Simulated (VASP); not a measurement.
# CdGeAs2 (I-42d) in VASP: a series of runs

The runs below take CdGeAs2 through single point, with LDA, PBE.

Everything below comes from runs of VASP 6.6.1. Logs are shortened: lines on timing, memory, paths and dates and some standing lists are left out, and cuts for length are marked.

### Step 1. The cell of the first run

The structure is tetragonal, space group I-42d (No. 122). The conventional cell has a = 5.874 Å, b = 5.874 Å, c = 11.226 Å, α = 90.00°, β = 90.00°, γ = 90.00°. Within 3.4 Å of Cd (site symmetry -4) lie 4 As at 2.59 Å. Within 3.2 Å of As (site symmetry 2) lie 2 Ge at 2.43 Å and 2 Cd at 2.59 Å. Within 3.2 Å of Ge (site symmetry -4) lie 4 As at 2.43 Å.

### Step 2. Single point, LDA

INCAR reads:

```
ALGO = Normal ; EDIFF = 1E-7
ENCUT = 520 ; ISIF = 2
ISMEAR = -1 ; LASPH = True
LCHARG = True ; LELF = True
LREAL = False ; LVHAR = True
LWAVE = False ; NBANDS = 46
NELM = 60 ; PREC = Accurate
SIGMA = 0.05
```

KPOINTS reads:

```
k-points
0
Gamma
  6 6 6
```

POSCAR reads:

```
CdGeAs2
1.0
   -2.9371298544      2.9371298544      5.6131249938
    2.9371298544     -2.9371298544      5.6131249938
    2.9371298544      2.9371298544     -5.6131249938
Cd As Ge
2 4 2
Direct
    0.5000000000      0.5000000000      0.0000000000
    0.2500000000      0.7500000000      0.5000000000
    0.1010049470      0.1250000000      0.4760049470
    0.3750000000      0.8989950530      0.0239950530
    0.6489950530      0.6250000000      0.5239950530
    0.8750000000      0.3510049470      0.9760049470
    0.7500000000      0.2500000000      0.5000000000
    0.0000000000      0.0000000000      0.0000000000
```

Potentials or basis: VASP PAW LDA potentials, release 64 (Cd, As, Ge_d).

Started as:

```console
> cat potpaw_LDA.64/Cd/POTCAR potpaw_LDA.64/As/POTCAR potpaw_LDA.64/Ge_d/POTCAR > POTCAR
> mpirun -np 1 vasp_std > vasp.out
```

OUTCAR:

```text
EDIFF = 1E-7
   ENCUT = 520
   ISIF = 2
   ISMEAR = -1
   LASPH = True
   LREAL = False
   NELM = 60
   PREC = Accurate

 ion  position               nearest neighbor table
   1  0.500  0.500  0.000-   5 2.59   4 2.59   6 2.59   3 2.59
   2  0.250  0.750  0.500-   4 2.59   3 2.59   5 2.59   6 2.59
   3  0.101  0.125  0.476-   7 2.43   8 2.43   1 2.59   2 2.59
   4  0.375  0.899  0.024-   8 2.43   7 2.43   1 2.59   2 2.59
   5  0.649  0.625  0.524-   7 2.43   8 2.43   2 2.59   1 2.59
   6  0.875  0.351  0.976-   7 2.43   8 2.43   2 2.59   1 2.59
   7  0.750  0.250  0.500-   5 2.43   4 2.43   3 2.43   6 2.43
   8  0.000  0.000  0.000-   4 2.43   3 2.43   5 2.43   6 2.43

  LATTYP: Found a body centered tetragonal cell.
 ALAT       =     5.8742597088
 C/A-ratio  =     1.9110918727

  Lattice vectors:

 A1 = (  -2.9371298544,   2.9371298544,   5.6131249938)
 A2 = (   2.9371298544,  -2.9371298544,   5.6131249938)
 A3 = (   2.9371298544,   2.9371298544,  -5.6131249938)

Analysis of symmetry for initial positions (statically):
=====================================================================
 Subroutine PRICEL returns:
 Original cell was already a primitive cell.

 Routine SETGRP: Setting up the symmetry group for a
 body centered tetragonal supercell.

 Subroutine GETGRP returns: Found  8 space group operations
 (whereof  4 operations were pure point group operations)
 out of a pool of 16 trial point group operations.

The static configuration has the point symmetry S_4 .
 The point group associated with its full space group is D_2d.

Analysis of symmetry for dynamics (positions and initial velocities):
=====================================================================
 Subroutine PRICEL returns:
 Original cell was already a primitive cell.

 Routine SETGRP: Setting up the symmetry group for a
 body centered tetragonal supercell.

 Subroutine GETGRP returns: Found  8 space group operations
 (whereof  4 operations were pure point group operations)
 out of a pool of 16 trial point group operations.

The dynamic configuration has the point symmetry S_4 .
 The point group associated with its full space group is D_2d.

 Subroutine INISYM returns: Found  8 space group operations
 (whereof  4 operations are pure point group operations),
 and found     1 'primitive' translations

----------------------------------------------------------------------------------------

                                     Primitive cell

  volume of cell :     193.6917

  direct lattice vectors                    reciprocal lattice vectors
    -2.937129854  2.937129854  5.613124994     0.000000000  0.170234217  0.089076940
     2.937129854 -2.937129854  5.613124994     0.170234217  0.000000000  0.089076940
     2.937129854  2.937129854 -5.613124994     0.170234217  0.170234217  0.000000000

  length of vectors
     6.982881623  6.982881623  6.982881623     0.192131179  0.192131179  0.240747538

  position of ions in fractional coordinates (direct lattice)
     0.500000000  0.500000000  0.000000000
     0.250000000  0.750000000  0.500000000
     0.101004947  0.125000000  0.476004947
     0.375000000  0.898995053  0.023995053
     0.648995053  0.625000000  0.523995053
     0.875000000  0.351004947  0.976004947
     0.750000000  0.250000000  0.500000000
     0.000000000  0.000000000  0.000000000

  ion indices of the primitive-cell ions
   primitive index   ion index
                 1           1
                 2           2
                 3           3
                 4           4
                 5           5
                 6           6
                 7           7
                 8           8

----------------------------------------------------------------------------------------

 KPOINTS: k-points

Automatic generation of k-mesh.
 Grid dimensions read from file:
 generate k-points for:    6    6    6

 Generating k-lattice:

  Cartesian coordinates                     Fractional coordinates (reciprocal lattice)
     0.000000000  0.028372369  0.014846157     0.166666667  0.000000000 -0.000000000
     0.028372369  0.000000000  0.014846157     0.000000000  0.166666667 -0.000000000
     0.028372369  0.028372369  0.000000000     0.000000000  0.000000000  0.166666667

  Length of vectors
     0.032021863  0.032021863  0.040124590

  Shift w.r.t. Gamma in fractional coordinates (k-lattice)
     0.000000000  0.000000000  0.000000000

 Subroutine IBZKPT returns following result:
 ===========================================

 Found     30 irreducible k-points:

 Following reciprocal coordinates:
            Coordinates               Weight
  0.000000  0.000000  0.000000      1.000000
  0.166667  0.000000  0.000000      8.000000
  0.333333  0.000000  0.000000      8.000000
  0.500000 -0.000000  0.000000      4.000000
  0.166667  0.166667  0.000000      8.000000
  0.333333  0.166667  0.000000     16.000000
[... 16 lines left out ...]
 -0.333333 -0.333333  0.166667      8.000000
 -0.166667 -0.333333  0.166667      8.000000
 [... further k-points ...]
   k-points           NKPTS =     30   k-points in BZ     NKDIM =     30   number of bands    NBANDS=     46
   number of dos      NEDOS =    301   number of ions     NIONS =      8
   total plane-waves  NPLWV = 157464
   dimension x,y,z NGX =    54 NGY =   54 NGZ =   54
   dimension x,y,z NGXF=   108 NGYF=  108 NGZF=  108
   ions per type =               2   4   2
   NGX,Y,Z   is equivalent  to a cutoff of  12.86, 12.86, 12.86 a.u.
   NGXF,Y,Z  is equivalent  to a cutoff of  25.71, 25.71, 25.71 a.u.
 SYSTEM =  unknown system
   PREC   = accura    normal or accurate (medium, high low for compatibility)
   ISTART =      0    job   : 0-new  1-cont  2-samecut
   ICHARG =      2    charge: 1-file 2-atom 10-const
   ISPIN  =      1    spin polarized calculation?
   LNONCOLLINEAR =      F non collinear calculations
   LSORBIT =      F    spin-orbit coupling
   LASPH  =      T    aspherical Exc in radial PAW
   ENCUT  =  520.0 eV  38.22 Ry    6.18 a.u.  12.98 12.98 12.98*2*pi/ulx,y,z
   NELM   =     60;   NELMIN=  2; NELMDL= -5     # of ELM steps
   EDIFF  = 0.1E-06   stopping-criterion for ELM
   LREAL  =      F    real-space projection
   EDIFFG = 0.1E-05   stopping-criterion for IOM
   NSW    =      0    number of steps for IOM
   IBRION =     -1    ionic relax: 0-MD 1-quasi-New 2-CG
   NFREE  =      0    steps in history (QN), initial steepest desc. (CG)
   ISIF   =      2    stress and relaxation
   ISYM   =      2    0-nonsym 1-usesym 2-fastsym
   POTIM  = 0.5000    time-step for ionic-motion
   TEBEG  =    0.0;   TEEND  =   0.0 temperature during run
   PSTRESS=    0.0 pullay stress
   NELECT =      72.0000    total number of electrons
   NUPDOWN=      -1.0000    fix difference up-down
   EMIN   =  10.00;   EMAX   =-10.00  energy-range for DOS
   EFERMI =   0.00;   METHOD = LEGACY
   ISMEAR =    -1;   SIGMA  =   0.05  broadening in eV -4-tet -1-fermi 0-gaus
   EFERMI_NEDOS =   21; number of points for ismear=-14 and -15
   IALGO  =     38    algorithm
   IMIX   =      4    mixing-type and parameters
     AMIX     =   0.40;   BMIX     =  1.00
     AMIX_MAG =   1.60;   BMIX_MAG =  1.00
  volume/ion in A,a.u.               =      24.21       163.39
  Fermi-wavevector in a.u.,A,eV,Ry     =   1.177105  2.224407 18.851919  1.385577
  Thomas-Fermi vector in A             =   2.313458
   LORBIT       =      0    0 simple, 1 ext, 2 COOP (PROOUT), +10 PAW based schemes
   GGA     = CA    functional components
   LHFCALC =     F    Hartree Fock is set to
   AEXX    =    0.0000 exact exchange contribution
   IVDW    =     0    specifies the selected vdW correction
   LEPSILON=     F    determine dielectric tensor
   LRPA    =     F    only Hartree local field effects (RPA)
 non-spin polarized calculation
  energy-cutoff  :      520.00
  volume of cell :      193.69
 maximum number of plane-waves:      5264
 NGX is ok and might be reduce to    54

 number of electron      71.9999998 magnetization

 Free energy of the ion-electron system (eV)
  ---------------------------------------------------
  ext. energy  EPLUGINS =         0.00000000
  ---------------------------------------------------
  free energy    TOTEN  =       -35.39570878 eV

  energy without entropy =      -35.39466200  energy(sigma->0) =      -35.39518539

 E-fermi :   3.2628     XC(G=0):  -9.8352

 val. band max:        3.0943846527   @ k =   0.0000   0.0000   0.0000
 cond. band min:       3.2971675987   @ k =   0.0000   0.0000   0.0000
 fundamental gap:      0.2027829460
 Fermi energy:         3.2628156521

 k-point     1 :       0.0000    0.0000    0.0000
  band No.  band energies     occupation
      1     -21.8420      2.00000
      2     -21.8420      2.00000
      3     -21.8419      2.00000
      4     -21.8374      2.00000
      5     -21.8343      2.00000
      6     -21.8343      2.00000
[... 38 lines left out ...]
     45       7.9958      0.00000
     46       7.9958      0.00000

 k-point     2 :       0.1667    0.0000    0.0000
  band No.  band energies     occupation
      1     -21.8423      2.00000
      2     -21.8418      2.00000
      3     -21.8416      2.00000
      4     -21.8374      2.00000
      5     -21.8347      2.00000
      6     -21.8342      2.00000
[... 38 lines left out ...]
     45       7.8789      0.00000
     46       8.2718      0.00000

 k-point     3 :       0.3333    0.0000    0.0000
  band No.  band energies     occupation
      1     -21.8425      2.00000
      2     -21.8417      2.00000
      3     -21.8409      2.00000
      4     -21.8374      2.00000
      5     -21.8358      2.00000
      6     -21.8340      2.00000
[... 1018 lines left out ...]
     45       7.9618      0.00000
     46       8.3836      0.00000

 k-point    24 :      -0.1667   -0.3333    0.1667
  band No.  band energies     occupation
      1     -21.8425      2.00000
      2     -21.8422      2.00000
      3     -21.8411      2.00000
      4     -21.8380      2.00000
      5     -21.8344      2.00000
      6     -21.8339      2.00000
[... 38 lines left out ...]
     45       7.5348      0.00000
     46       8.0628      0.00000

 [... further k-points ...]
[... 5 lines left out ...]
  --------------------------------------------------------------------------------------
  -------------------------------------------------------------------------------------
  Total        0.4773191      0.4773191      0.4564690      0.0000000     -0.0000000      0.0000000
  in kB        3.9482843      3.9482843      3.7758164      0.0000000     -0.0000000      0.0000000
  external PRESSURE =       3.8907950 kB  Pullay stress =       0.0000000 kB

 VOLUME and BASIS-vectors are now :
 -----------------------------------------------------------------------------
  energy-cutoff  :      520.00
  volume of cell :      193.69
      direct lattice vectors                 reciprocal lattice vectors
    -2.937129854  2.937129854  5.613124994     0.000000000  0.170234217  0.089076940
     2.937129854 -2.937129854  5.613124994     0.170234217  0.000000000  0.089076940
     2.937129854  2.937129854 -5.613124994     0.170234217  0.170234217  0.000000000

 POSITION                                       TOTAL-FORCE (eV/Angst)
 -----------------------------------------------------------------------------------
      0.00000      0.00000      5.61312        -0.000000      0.000000     -0.000000
      2.93713      0.00000      2.80656         0.000000      0.000000     -0.000000
      1.46856      1.32761     -1.40328        -0.000000     -0.015925     -0.000000
      1.60952     -1.46856      7.01641         0.015925      0.000000      0.000000
      1.46856      1.60952      4.20984         0.000000      0.015925      0.000000
      1.32761      4.40569      1.40328        -0.015925      0.000000     -0.000000
      0.00000      2.93713      2.80656        -0.000000      0.000000     -0.000000
      0.00000      0.00000      0.00000         0.000000      0.000000      0.000000
 -----------------------------------------------------------------------------------
    total drift:                               -0.000004     -0.000004     -0.000004

  FREE ENERGIE OF THE ION-ELECTRON SYSTEM (eV)
  ---------------------------------------------------
  free  energy   TOTEN  =       -35.3957087772 eV

  energy  without entropy=      -35.3946620025  energy(sigma->0) =      -35.39518539
```

Run time: 7.7 min. Hardware: 1 thread of Intel Xeon Platinum 8275CL at 3.00GHz (Skylake/Cascade Lake), shared host; peak memory 0.46 GiB.

Results:

| Property | Result |
| --- | --- |
| Free energy | -35.3957 eV |
| Pressure | 0.4 GPa |
| Largest force | 0.016 eV/Å |
| Band gap on the k mesh | 0.20 eV |

Forces in eV/Å, atoms in the order of the input:
```
Cd   0.000  0.000  0.000
Cd   0.000  0.000  0.000
As   0.000 -0.016  0.000
As   0.016  0.000  0.000
As   0.000  0.016  0.000
As  -0.016  0.000  0.000
Ge   0.000  0.000  0.000
Ge   0.000  0.000  0.000
```

Caveat: semilocal functionals underestimate gaps, and a narrow one can read as zero.

### Step 3. Single point, PBE

This run uses another cell than the first one, of 26.26 Å³/atom.

INCAR reads:

```
  PREC = Accurate
  ENCUT = 520
  EDIFF = 1E-6
  ISMEAR = -1
  SIGMA = 0.05
  LREAL = F
  LASPH = T
  NELM = 100
  ALGO = Normal
  ISIF = 2
  LWAVE = F
  LCHARG = F
  GGA = PE
  NBANDS = 46
```

KPOINTS reads:

```
Automatic mesh
0
Gamma
  6 6 6
```

POSCAR reads:

```
CdGeAs2
1.0
   -3.0243678888      3.0243678888      5.7420460368
    3.0243678888     -3.0243678888      5.7420460368
    3.0243678888      3.0243678888     -5.7420460368
Cd As Ge
2 4 2
Direct
    0.5000000000      0.5000000000      0.0000000000
    0.2500000000      0.7500000000      0.5000000000
    0.0982550427      0.1250000000      0.4732550427
    0.3750000000      0.9017449573      0.0267449573
    0.6517449573      0.6250000000      0.5267449573
    0.8750000000      0.3482550427      0.9732550427
    0.7500000000      0.2500000000      0.5000000000
    0.0000000000      0.0000000000      0.0000000000
```

Potentials or basis: VASP PAW PBE potentials, release 64 (Cd, As, Ge_d).

Started as:

```console
> cat potpaw_PBE.64/Cd/POTCAR potpaw_PBE.64/As/POTCAR potpaw_PBE.64/Ge_d/POTCAR > POTCAR
> mpirun -np 1 vasp_std > vasp.out
```

Run time: 7.6 min. Hardware: 1 thread of Intel Xeon Platinum 8275CL at 3.00GHz (Skylake/Cascade Lake), shared host; peak memory 0.56 GiB.

Results (log left out):

```
Free energy            : -29.9651 eV
Pressure               : 0.2 GPa
Largest force          : 0.008 eV/Å
Band gap on the k mesh : 0.18 eV (least direct gap 0.21 eV)
```

Forces in eV/Å, atoms in the order of the input:
```
Cd   0.000  0.000  0.000
Cd   0.000  0.000  0.000
As   0.000 -0.008  0.000
As   0.008  0.000  0.000
As   0.000  0.008  0.000
As  -0.008  0.000  0.000
Ge   0.000  0.000  0.000
Ge   0.000  0.000  0.000
```

Levels at points of the mesh, in eV from the valence-band top:
| k point | band 33 | band 34 | band 35 | band 36 | band 37 | band 38 | band 39 | band 40 |
| --- | --- | --- | --- | --- | --- | --- | --- | --- |
| (0.00, 0.00, 0.00) | -1.93 | -0.32 | -0.03 | -0.03 | 0.18 | 1.50 | 1.82 | 2.95 |
| (0.50, 0.00, 0.00) | -1.94 | -1.34 | -1.10 | -0.52 | 1.76 | 2.05 | 2.70 | 3.46 |
| (0.50, 0.50, 0.00) | -0.93 | -0.93 | -0.45 | -0.45 | 0.68 | 0.68 | 2.47 | 2.47 |
| (0.50, 0.50, 0.50) | -1.66 | -1.66 | -0.84 | -0.84 | 1.47 | 1.47 | 1.76 | 1.76 |

Caveat: semilocal functionals underestimate gaps, and a narrow one can read as zero. A k mesh can miss the band edges.
